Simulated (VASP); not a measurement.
Input of a VASP 6.6.1 run:

Contents of INCAR:

```
PREC     = Accurate       # precision mode
ENCUT    = 500            # plane-wave cutoff, eV
EDIFF    = 1E-6           # SCF threshold, eV
ISMEAR   = 0              # smearing method
SIGMA    = 0.1            # smearing width, eV
LREAL    = F              # projectors in reciprocal space
LASPH    = T              # aspherical terms in the spheres
NELM     = 120            # most SCF steps
ALGO     = Normal         # electronic algorithm
ISIF     = 2              # what is computed and relaxed
LWAVE    = F              # write WAVECAR
LCHARG   = F              # write CHGCAR
GGA      = PE             # functional
IVDW     = 12             # dispersion correction
NBANDS   = 32             # bands
GGA_COMPAT= F
```

Contents of KPOINTS:

```
Automatic mesh
0
Gamma
  6 6 6
```

POSCAR

```
Bi2Se3
1.0
    2.0750243337      1.1980158577      9.4233161088
   -2.0750243337      1.1980158577      9.4233161088
    0.0000000000     -2.3960317153      9.4233161089
Bi Se
2 3
Direct
    0.4011588688      0.4011588688      0.4011588688
    0.5988411312      0.5988411312      0.5988411312
    0.0000000000      0.0000000000      0.0000000000
    0.2099420242      0.2099420242      0.2099420242
    0.7900579758      0.7900579758      0.7900579758
```

Potentials or basis: VASP PAW PBE potentials, release 64 (Bi_d, Se).

Launch:

```sh
$ cat potpaw_PBE.64/Bi_d/POTCAR potpaw_PBE.64/Se/POTCAR > POTCAR
$ mpirun -np 1 vasp_std > vasp.out
```

Question: Predict the dispersion energy per atom.

Answer: -0.405 eV.

Question: Estimate the largest force.

Answer: 0.023 eV/Å.

Question: What does it give for the pressure?

Answer: 0.0 GPa.

Stress tensor (GPa, compression positive):
```
-0.06  0.00  0.00
 0.00 -0.06  0.00
 0.00  0.00  0.11
```

The PBE+D3(BJ) single point behind this (5 atoms in its input) took 11 min (wall time) on one MPI rank of Intel Xeon 8481C. The host was shared with other jobs, which can slow a run.
